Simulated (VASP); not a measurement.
# Be24H in VASP: a series of runs, part 2 of 2

VASP 6.6.1. The steps go on from the part before.

### 3 Single point, PBE

File INCAR:

```
SYSTEM = Be24H
PREC = Accurate ; ENCUT = 520
EDIFF = 1E-7 ; ISMEAR = 0
SIGMA = 0.1 ; LREAL = Auto
LASPH = .TRUE. ; NELM = 80
ALGO = Normal ; ISIF = 2
LWAVE = .FALSE. ; LCHARG = .FALSE.
LDIPOL = .TRUE. ; IDIPOL = 3
DIPOL = 0.5 0.5 0.320 ; GGA = PE
NBANDS = 42
```

File KPOINTS:

```
regular mesh
0
G
  6 4 1
  0 0 0
```

File POSCAR:

```
Be24H
1.0
    4.5254381414      0.0000000000      0.0000000000
    0.0000000000      7.1336190818      0.0000000000
    0.0000000000      0.0000000000     19.8685529777
Be H
24 1
Direct
    0.0000000000      0.3750000000      0.2013231665
    0.0000000000      0.8750000000      0.2013231665
    0.5000000000      0.3750000000      0.2013231665
    0.5000000000      0.8750000000      0.2013231665
    0.2500000000      0.1250000000      0.2341987732
    0.2500000000      0.6250000000      0.2341987732
    0.7500000000      0.1250000000      0.2341987732
    0.7500000000      0.6250000000      0.2341987732
    0.2500000000      0.3750000000      0.2999499865
    0.2500000000      0.8750000000      0.2999499865
    0.7500000000      0.3750000000      0.2999499865
    0.7500000000      0.8750000000      0.2999499865
    0.0000000000      0.1250000000      0.3268353583
    0.0000000000      0.6250000000      0.3268353583
    0.5000000000      0.1250000000      0.3268353583
    0.5000000000      0.6250000000      0.3268353583
    0.0000000000      0.3750000000      0.3993099146
    0.0000000000      0.8750000000      0.3993099146
    0.5000000000      0.3750000000      0.3993099146
    0.5000000000      0.8750000000      0.3993099146
    0.2500000000      0.1250000000      0.4211958962
    0.2500000000      0.6250000000      0.4211958962
    0.7500000000      0.1250000000      0.4211958962
    0.7500000000      0.6250000000      0.4211958962
    0.5000000000      0.3750000000      0.4699296034
```

Potentials or basis: VASP PAW PBE potentials, release 64 (Be, H).

On the command line:

```bash
cat potpaw_PBE.64/Be/POTCAR potpaw_PBE.64/H/POTCAR > POTCAR
mpirun -np 1 vasp_std > vasp.out
```

OUTCAR:

```text
SYSTEM = Be24H
   PREC = Accurate
   ENCUT = 520
   EDIFF = 1E-7
   ISMEAR = 0
   LREAL = Auto
   LASPH = .TRUE.
   NELM = 80
   ISIF = 2
   GGA = PE

 ion  position               nearest neighbor table
   1  0.000  0.375  0.201-   5 2.21   6 2.21   7 2.21   8 2.21   3 2.26   3 2.26  11 2.26   9 2.26

   2  0.000  0.875  0.201-   5 2.21   6 2.21   7 2.21   8 2.21   4 2.26   4 2.26  12 2.26  10 2.26

   3  0.500  0.375  0.201-   5 2.21   6 2.21   7 2.21   8 2.21   1 2.26   1 2.26  11 2.26   9 2.26
[... 39 lines left out ...]
  23  0.750  0.125  0.421-  17 2.16  18 2.16  19 2.16  20 2.16  13 2.19  15 2.19  21 2.26  21 2.26

  24  0.750  0.625  0.421-  17 2.16  18 2.16  19 2.16  20 2.16  14 2.19  16 2.19  22 2.26  22 2.26

  25  0.500  0.375  0.470-  19 1.40

  LATTYP: Found a simple orthorhombic cell.
 ALAT       =     4.5254381414
 B/A-ratio  =     1.5763377730
 C/A-ratio  =     4.3904153271

  Lattice vectors:

 A1 = (   4.5254381414,   0.0000000000,   0.0000000000)
 A2 = (   0.0000000000,   7.1336190818,   0.0000000000)
 A3 = (   0.0000000000,   0.0000000000,  19.8685529777)

Analysis of symmetry for initial positions (statically):
=====================================================================
 Subroutine PRICEL returns:
 Original cell was already a primitive cell.

 Routine SETGRP: Setting up the symmetry group for a
 simple orthorhombic supercell.

 Subroutine GETGRP returns: Found  4 space group operations
 (whereof  2 operations were pure point group operations)
 out of a pool of  8 trial point group operations.

The static configuration has the point symmetry C_1h.
 The point group associated with its full space group is C_2v.

Analysis of symmetry for dynamics (positions and initial velocities):
=====================================================================
 Subroutine PRICEL returns:
 Original cell was already a primitive cell.

 Routine SETGRP: Setting up the symmetry group for a
 simple orthorhombic supercell.

 Subroutine GETGRP returns: Found  4 space group operations
 (whereof  2 operations were pure point group operations)
 out of a pool of  8 trial point group operations.

The dynamic configuration has the point symmetry C_1h.
 The point group associated with its full space group is C_2v.

 Subroutine INISYM returns: Found  4 space group operations
 (whereof  2 operations are pure point group operations),
 and found     1 'primitive' translations

----------------------------------------------------------------------------------------

                                     Primitive cell

  volume of cell :     641.4116

  direct lattice vectors                    reciprocal lattice vectors
     4.525438141  0.000000000  0.000000000     0.220973079  0.000000000  0.000000000
     0.000000000  7.133619082  0.000000000     0.000000000  0.140181300  0.000000000
     0.000000000  0.000000000 19.868552978     0.000000000  0.000000000  0.050330792

  length of vectors
     4.525438141  7.133619082 19.868552978     0.220973079  0.140181300  0.050330792

  position of ions in fractional coordinates (direct lattice)
     0.000000000  0.375000000  0.201323167
     0.000000000  0.875000000  0.201323167
     0.500000000  0.375000000  0.201323167
     0.500000000  0.875000000  0.201323167
     0.250000000  0.125000000  0.234198773
     0.250000000  0.625000000  0.234198773
[... 17 lines left out ...]
     0.750000000  0.625000000  0.421195896
[... 75 lines left out ...]
   ions per type =              24   1
   NGX,Y,Z   is equivalent  to a cutoff of  13.22, 12.58, 12.55 a.u.
   NGXF,Y,Z  is equivalent  to a cutoff of  26.45, 25.17, 25.10 a.u.
 SYSTEM =  Be24H
   PREC   = accura    normal or accurate (medium, high low for compatibility)
   ISTART =      0    job   : 0-new  1-cont  2-samecut
   ICHARG =      2    charge: 1-file 2-atom 10-const
   ISPIN  =      1    spin polarized calculation?
   LNONCOLLINEAR =      F non collinear calculations
   LSORBIT =      F    spin-orbit coupling
   LASPH  =      T    aspherical Exc in radial PAW
   ENCUT  =  520.0 eV  38.22 Ry    6.18 a.u.   8.41 13.26 36.94*2*pi/ulx,y,z
   NELM   =     80;   NELMIN=  2; NELMDL= -5     # of ELM steps
   EDIFF  = 0.1E-06   stopping-criterion for ELM
   LREAL  =      T    real-space projection
   EDIFFG = 0.1E-05   stopping-criterion for IOM
   NSW    =      0    number of steps for IOM
   IBRION =     -1    ionic relax: 0-MD 1-quasi-New 2-CG
   NFREE  =      0    steps in history (QN), initial steepest desc. (CG)
   ISIF   =      2    stress and relaxation
   ISYM   =      2    0-nonsym 1-usesym 2-fastsym
   POTIM  = 0.5000    time-step for ionic-motion
   TEBEG  =    0.0;   TEEND  =   0.0 temperature during run
   PSTRESS=    0.0 pullay stress
   NELECT =      49.0000    total number of electrons
   NUPDOWN=      -1.0000    fix difference up-down
   EMIN   =  10.00;   EMAX   =-10.00  energy-range for DOS
   EFERMI =   0.00;   METHOD = LEGACY
   ISMEAR =     0;   SIGMA  =   0.10  broadening in eV -4-tet -1-fermi 0-gaus
   EFERMI_NEDOS =   21; number of points for ismear=-14 and -15
   IALGO  =     38    algorithm
   IMIX   =      4    mixing-type and parameters
     AMIX     =   0.40;   BMIX     =  1.00
     AMIX_MAG =   1.60;   BMIX_MAG =  1.00
  volume/ion in A,a.u.               =      25.66       173.14
  Fermi-wavevector in a.u.,A,eV,Ry     =   0.694642  1.312684  6.565192  0.482528
  Thomas-Fermi vector in A             =   1.777193
   LORBIT       =      0    0 simple, 1 ext, 2 COOP (PROOUT), +10 PAW based schemes
   GGA     = PE    functional components
   LHFCALC =     F    Hartree Fock is set to
   AEXX    =    0.0000 exact exchange contribution
   IVDW    =     0    specifies the selected vdW correction
   LEPSILON=     F    determine dielectric tensor
   LRPA    =     F    only Hartree local field effects (RPA)
 non-spin polarized calculation
 Gauss-broadening in eV      SIGMA  =   0.10
  energy-cutoff  :      520.00
  volume of cell :      641.41
 maximum number of plane-waves:     17327
 NGX is ok and might be reduce to    36

 dipolmoment           0.000000      0.000000     -0.005873 electrons x Angstroem

 number of electron      49.0000001 magnetization

 dipolmoment           0.000000      0.000000      0.008840 electrons x Angstroem

 Free energy of the ion-electron system (eV)
  ---------------------------------------------------
  ext. energy  EPLUGINS =         0.00000000
  ---------------------------------------------------
  free energy    TOTEN  =       -85.64196844 eV

  energy without entropy =      -85.61855653  energy(sigma->0) =      -85.63026248

 E-fermi :  -1.1337     XC(G=0):  -4.1447

 val. band max:       -1.1674580067   @ k =   0.0000   0.5000   0.0000
 cond. band min:      -1.0661840391   @ k =   0.1667   0.5000   0.0000
 fundamental gap:      0.1012739676
 Fermi energy:        -1.1337037808

 k-point     1 :       0.0000    0.0000    0.0000
  band No.  band energies     occupation
      1     -11.4734      2.00000
      2      -9.5454      2.00000
      3      -9.3367      2.00000
      4      -9.2742      2.00000
      5      -7.5723      2.00000
      6      -7.2430      2.00000
[... 457 lines left out ...]
     35       3.2751      0.00000
     36       3.2870      0.00000
 [bands above 36 left out]

------------------------ aborting loop because EDIFF is reached ----------------------------------------

 vacuum level on the upper side and lower side of the slab       (xc-potential included)         0.018        -0.032

  FORCE on cell =-STRESS in cart. coord.  units (eV):
  Direction    XX          YY          ZZ          XY          YZ          ZX
  --------------------------------------------------------------------------------------
  -------------------------------------------------------------------------------------
  Total        0.2931787     -4.3573750     -1.8338423      0.0000000      0.0000000      0.0000000
  in kB        0.7323289    -10.8842556     -4.5807415      0.0000000      0.0000000      0.0000000
  external PRESSURE =      -4.9108894 kB  Pullay stress =       0.0000000 kB

 VOLUME and BASIS-vectors are now :
 -----------------------------------------------------------------------------
  energy-cutoff  :      520.00
  volume of cell :      641.41
      direct lattice vectors                 reciprocal lattice vectors
     4.525438141  0.000000000  0.000000000     0.220973079  0.000000000  0.000000000
     0.000000000  7.133619082  0.000000000     0.000000000  0.140181300  0.000000000
     0.000000000  0.000000000 19.868552978     0.000000000  0.000000000  0.050330792

 POSITION                                       TOTAL-FORCE (eV/Angst)
 -----------------------------------------------------------------------------------
      0.00000      2.67511      4.00000         0.000000      0.000000      0.476507
      0.00000      6.24192      4.00000         0.000000      0.000000      0.567576
      2.26272      2.67511      4.00000         0.000000      0.000000      0.577829
      2.26272      6.24192      4.00000         0.000000      0.000000      0.461755
      1.13136      0.89170      4.65319        -0.027633      0.044946     -0.665194
      1.13136      4.45851      4.65319        -0.027633     -0.044946     -0.665194
[... 17 lines left out ...]
      3.39408      4.45851      8.36855         0.034021      0.062638     -0.038878
      2.26272      2.67511      9.33682         0.000000      0.000000      0.001529
 -----------------------------------------------------------------------------------
    total drift:                               -0.000000     -0.000000      0.001618

  FREE ENERGIE OF THE ION-ELECTRON SYSTEM (eV)
  ---------------------------------------------------
  free  energy   TOTEN  =       -85.6419684375 eV

  energy  without entropy=      -85.6185565282  energy(sigma->0) =      -85.63026248

 vacuum level on the upper side and lower side of the slab         3.352         3.281
```

It took 19 min on 1 thread of Intel Xeon Platinum 8259CL at 2.50GHz (Skylake/Cascade Lake), shared host; peak memory 0.69 GiB.

What came out:

- Free energy: -85.6420 eV
- Largest force: 0.667 eV/Å
- Band gap on the k mesh: zero (an odd number of electrons rules out a gap without spin polarisation)

Forces on the atoms (eV/Å):
```
Be   0.000  0.000  0.477
Be   0.000  0.000  0.568
Be   0.000  0.000  0.578
Be   0.000  0.000  0.462
Be  -0.028  0.045 -0.665
Be  -0.028 -0.045 -0.665
Be   0.028  0.045 -0.665
Be   0.028 -0.045 -0.665
Be  -0.124  0.000  0.291
Be  -0.088  0.000  0.274
Be   0.124  0.000  0.291
Be   0.088  0.000  0.274
Be   0.000 -0.012 -0.099
Be   0.000  0.012 -0.099
Be   0.000 -0.009  0.117
Be   0.000  0.009  0.117
Be   0.000  0.000 -0.381
Be   0.000  0.000  0.155
Be   0.000  0.000 -0.297
Be   0.000  0.000  0.088
Be  -0.034 -0.063 -0.039
Be  -0.034  0.063 -0.039
Be   0.034 -0.063 -0.039
Be   0.034  0.063 -0.039
H    0.000  0.000  0.002
```

### 4 Relaxation of the atoms, PBE

File INCAR:

```
SYSTEM = Be24H
PREC = Accurate ; ENCUT = 520
EDIFF = 1E-7 ; ISMEAR = 0
SIGMA = 0.1 ; LREAL = Auto
LASPH = .TRUE. ; NELM = 100
ALGO = Normal ; ISIF = 2
LWAVE = .FALSE. ; LCHARG = .FALSE.
LDIPOL = .TRUE. ; IDIPOL = 3
DIPOL = 0.5 0.5 0.319 ; GGA = PE
IBRION = 2 ; NSW = 36
EDIFFG = -0.025 ; KPAR = 4
```

KPOINTS is that of step 3.

File POSCAR:

```
Be24H
1.0
    4.5254381414      0.0000000000      0.0000000000
    0.0000000000      7.1336190818      0.0000000000
    0.0000000000      0.0000000000     19.8685529777
Be H
24 1
Selective dynamics
Direct
    0.0000000000      0.3750000000      0.2013231665  F F F
    0.0000000000      0.8750000000      0.2013231665  F F F
    0.5000000000      0.3750000000      0.2013231665  F F F
    0.5000000000      0.8750000000      0.2013231665  F F F
    0.2500000000      0.1250000000      0.2341987732  F F F
    0.2500000000      0.6250000000      0.2341987732  F F F
    0.7500000000      0.1250000000      0.2341987732  F F F
    0.7500000000      0.6250000000      0.2341987732  F F F
    0.2500000000      0.3750000000      0.2999499865  F F F
    0.2500000000      0.8750000000      0.2999499865  F F F
    0.7500000000      0.3750000000      0.2999499865  F F F
    0.7500000000      0.8750000000      0.2999499865  F F F
    0.0000000000      0.1250000000      0.3268353583  F F F
    0.0000000000      0.6250000000      0.3268353583  F F F
    0.5000000000      0.1250000000      0.3268353583  F F F
    0.5000000000      0.6250000000      0.3268353583  F F F
    0.0000000000      0.3750000000      0.3993099146  F F F
    0.0000000000      0.8750000000      0.3993099146  F F F
    0.5000000000      0.3750000000      0.3993099146  F F F
    0.5000000000      0.8750000000      0.3993099146  F F F
    0.2500000000      0.1250000000      0.4211958962  F F F
    0.2500000000      0.6250000000      0.4211958962  F F F
    0.7500000000      0.1250000000      0.4211958962  F F F
    0.7500000000      0.6250000000      0.4211958962  F F F
    0.2500000000      0.3750000000      0.4346192268  F F T
```

On the command line:

```bash
cat potpaw_PBE.64/Be/POTCAR potpaw_PBE.64/H/POTCAR > POTCAR
mpirun -np 4 vasp_std > vasp.out
```

It took 9.2 min on 4 MPI ranks of Intel Xeon Platinum 8259CL at 2.50GHz (Skylake/Cascade Lake), shared host; peak memory 0.79 GiB.

Results (log left out):

```yaml
Free_energy: -86.4861 eV
Energy_gained_by_relaxing: 11.4 meV/atom
Ionic_steps: 3
Band_gap_on_the_k_mesh: zero (an odd number of electrons rules out a gap without spin polarisation)
```

Step by step:
```csv
step,energy change (eV),largest force on free atoms (eV/Å),pressure (GPa)
1,0.0000,1.9785,-0.12
2,-0.1581,1.3274,-0.24
3,-0.2861,0.0123,-0.44
```

Final structure:
```yaml
crystal:
  lattice:
    - [4.52544, 0.00000, 0.00000]
    - [0.00000, 7.13362, 0.00000]
    - [0.00000, 0.00000, 19.86855]
  atoms:
    - { symbol: Be, position: [0.00000, 0.37500, 0.20132] }
    - { symbol: Be, position: [0.00000, 0.87500, 0.20132] }
    - { symbol: Be, position: [0.50000, 0.37500, 0.20132] }
    - { symbol: Be, position: [0.50000, 0.87500, 0.20132] }
    - { symbol: Be, position: [0.25000, 0.12500, 0.23420] }
    - { symbol: Be, position: [0.25000, 0.62500, 0.23420] }
    - { symbol: Be, position: [0.75000, 0.12500, 0.23420] }
    - { symbol: Be, position: [0.75000, 0.62500, 0.23420] }
    - { symbol: Be, position: [0.25000, 0.37500, 0.29995] }
    - { symbol: Be, position: [0.25000, 0.87500, 0.29995] }
    - { symbol: Be, position: [0.75000, 0.37500, 0.29995] }
    - { symbol: Be, position: [0.75000, 0.87500, 0.29995] }
    - { symbol: Be, position: [0.00000, 0.12500, 0.32684] }
    - { symbol: Be, position: [0.00000, 0.62500, 0.32684] }
    - { symbol: Be, position: [0.50000, 0.12500, 0.32684] }
    - { symbol: Be, position: [0.50000, 0.62500, 0.32684] }
    - { symbol: Be, position: [0.00000, 0.37500, 0.39931] }
    - { symbol: Be, position: [0.00000, 0.87500, 0.39931] }
    - { symbol: Be, position: [0.50000, 0.37500, 0.39931] }
    - { symbol: Be, position: [0.50000, 0.87500, 0.39931] }
    - { symbol: Be, position: [0.25000, 0.12500, 0.42120] }
    - { symbol: Be, position: [0.25000, 0.62500, 0.42120] }
    - { symbol: Be, position: [0.75000, 0.12500, 0.42120] }
    - { symbol: Be, position: [0.75000, 0.62500, 0.42120] }
    - { symbol: H, position: [0.25000, 0.37500, 0.44922] }
```

Levels at points of the mesh, in eV from the Fermi level:
| k point | band 22 | band 23 | band 24 | band 25 | band 26 | band 27 |
| --- | --- | --- | --- | --- | --- | --- |
| (0.00, 0.00, 0.00) | -1.13 | -0.62 | -0.25 | -0.15 | 0.17 | 0.82 |
| (0.50, 0.00, 0.00) | -1.18 | 0.52 | 0.73 | 0.88 | 1.24 | 1.35 |
| (0.00, 0.50, 0.00) | -1.13 | -0.98 | -0.94 | -0.12 | -0.03 | 1.26 |
| (0.50, 0.50, 0.00) | -0.66 | -0.53 | -0.49 | 0.25 | 0.31 | 0.42 |

### 5 Overview

```csv
task,cell,atoms held along some axes (from 0),gap on the mesh (eV),largest force (eV/Å)
single point,"as given, atomic positions A",-,none,0.80
single point,"as given, atomic positions B",-,none,0.67
relaxation of the atoms,"atoms relaxed, atomic positions C",atom 24 along a and b,none,-
```

Alike in all rows: level PBE; potentials or basis VASP PAW PBE potentials, release 64 (Be, H); no spin polarisation; k mesh 6 × 4 × 1; cutoff (eV) 520; smearing gaussian 0.1 eV.

Absolute energies hang on the potentials; compare differences alone.

The gap in the log of VASP goes by the Fermi energy; the results here count the filled bands.